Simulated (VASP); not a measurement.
Here is a VASP 6.6.1 calculation.

File INCAR:

```
SYSTEM = Be2SeO4
  PREC = Accurate
  ENCUT = 600
  EDIFF = 1E-7
  ISMEAR = 0
  SIGMA = 0.15
  LREAL = .False.
  LASPH = .True.
  NELM = 120
  ALGO = Normal
  ISIF = 3
  LWAVE = .False.
  LCHARG = .False.
  GGA = PE
  IBRION = 2
  NSW = 36
  EDIFFG = -0.08
  GGA_COMPAT = .False.
  NELMIN = 4
```

KPOINTS

```
Automatic mesh
0
Gamma
  3 3 2
  0 0 0
```

File POSCAR:

```
Be2SeO4
1.0
    3.8925976500      0.0000000000      0.0000000000
    0.0000000000      3.8925976500      0.0000000000
    0.0000000000      0.0000000000      6.0870929000
Be Se O
2 1 4
Direct
    0.5000000000      0.0000000000      0.5000000000
    0.0000000000      0.5000000000      0.5000000000
    0.5000000000      0.5000000000      0.5000000000
    0.0000000000      0.5000000000      0.1772471900
    0.5000000000      0.0000000000      0.1772471900
    0.0000000000      0.5000000000      0.8227528100
    0.5000000000      0.0000000000      0.8227528100
```

Potentials or basis: VASP PAW PBE potentials, release 64 (Be, Se, O).

The run is started by

```sh
$ cat potpaw_PBE.64/Be/POTCAR potpaw_PBE.64/Se/POTCAR potpaw_PBE.64/O/POTCAR > POTCAR
$ mpirun -np 1 vasp_std > vasp.out
```

Question: What does it give for the space group after relaxing (to 0.1 Å)?

Answer: P4/mmm (No. 123).

Question: Predict the relaxed volume.

Answer: 17.18 Å³/atom.

Question: What does it give for the relaxed cell?

Answer: a = 4.524 Å, b = 4.524 Å, c = 5.877 Å, α = 90.00°, β = 90.00°, γ = 90.00°.

Step by step:
```csv
step,energy change (eV),largest force (eV/Å),pressure (GPa),volume (Å³)
1,0.0000,2.6181,-0.66,92.23
2,-5.6985,3.2906,6.63,89.62
3,-5.3551,1.4176,24.59,86.92
4,-6.1030,2.2574,12.17,88.61
5,-6.0996,1.6728,14.56,88.25
6,-6.8937,2.4364,10.15,104.28
7,-6.9740,1.3542,10.41,100.72
8,-7.5727,1.0178,-2.75,116.20
9,-7.5833,0.7385,-1.42,114.00
10,-7.6580,0.5078,-1.00,114.12
11,-7.7874,0.1974,0.74,114.40
12,-7.6483,1.9109,6.14,114.59
13,-7.7910,0.7743,2.35,114.51
14,-7.8243,0.5160,1.86,115.07
15,-7.8560,0.0242,0.92,116.30
16,-7.8561,0.0660,0.85,116.39
17,-7.8579,0.0720,0.75,116.70
18,-7.8623,0.0900,0.46,117.63
19,-7.8669,0.1246,-0.09,119.50
20,-7.8672,0.1360,-0.27,120.12
21,-7.8681,0.0339,0.05,120.33
22,-7.8682,0.0134,-0.04,120.27
```

Caveat: the k points lie up to 0.53 Å⁻¹ apart in the final cell; the volume moved by over 15 % at a fixed basis, so the end points are rough; this functional lacks dispersion, which binds layers or chains, so the pressure and a relaxed spacing across them are unreliable.

Run time: the PBE cell relaxation behind this (7 atoms in its input) needed 5 min of wall time on one MPI rank of Intel Xeon 8481C. The host was shared, so the time is rough.
